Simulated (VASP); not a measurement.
A run of VASP 6.6.1 is set up as follows.

File INCAR:

```
  PREC = Accurate
  ENCUT = 600
  EDIFF = 1E-7
  ISMEAR = 0
  SIGMA = 0.15
  LREAL = F
  LASPH = T
  NELM = 120
  ALGO = Normal
  ISIF = 3
  LWAVE = F
  LCHARG = F
  GGA = PE
  IBRION = 2
  NSW = 36
  EDIFFG = -0.08
  GGA_COMPAT = F
  NELMIN = 4
```

KPOINTS

```
regular mesh
0
Gamma
  3 3 2
```

Contents of POSCAR:

```
Al3Si2F
1.0
    4.0415096700      0.0000000000      0.0000000000
   -2.0207548400      3.5000500400      0.0000000000
    0.0000000000      0.0000000000      6.4255805100
Al Si F
3 2 1
Direct
    0.6666666700      0.3333333300      0.4851250100
    0.6666666700      0.3333333300      0.0527330000
    0.0000000000      0.0000000000      0.9328299800
    0.3333333300      0.6666666700      0.7252560300
    0.3333333300      0.6666666700      0.2633930100
    0.0000000000      0.0000000000      0.5406630000
```

Potentials or basis: VASP PAW PBE potentials, release 64 (Al, Si, F).

Run with:

```sh
$ cat potpaw_PBE.64/Al/POTCAR potpaw_PBE.64/Si/POTCAR potpaw_PBE.64/F/POTCAR > POTCAR
$ mpirun -np 1 vasp_std > vasp.out
```

(1) What does it give for the relaxed volume?

(2) What does it give for the relaxed cell?

(3) Predict the band gap on the k mesh.

Answers

(1) 15.70 Å³/atom.

(2) a = 4.563 Å, b = 4.563 Å, c = 5.223 Å, α = 90.00°, β = 90.00°, γ = 120.00°.

(3) zero (bands 12 and 13 overlap by 2.10 eV).

Caveat: the k points lie up to 0.60 Å⁻¹ apart in the final cell, too coarse for converged energies and pressures of a metal; the highest band is partly filled, so the run has too few bands; a cell axis changed by over 15 % at a fixed basis, so the end point is rough.

Time and hardware: the PBE cell relaxation behind this (6 atoms in its input) took 3.4 min on one MPI rank of Intel Xeon 8481C. The host was shared with other jobs.
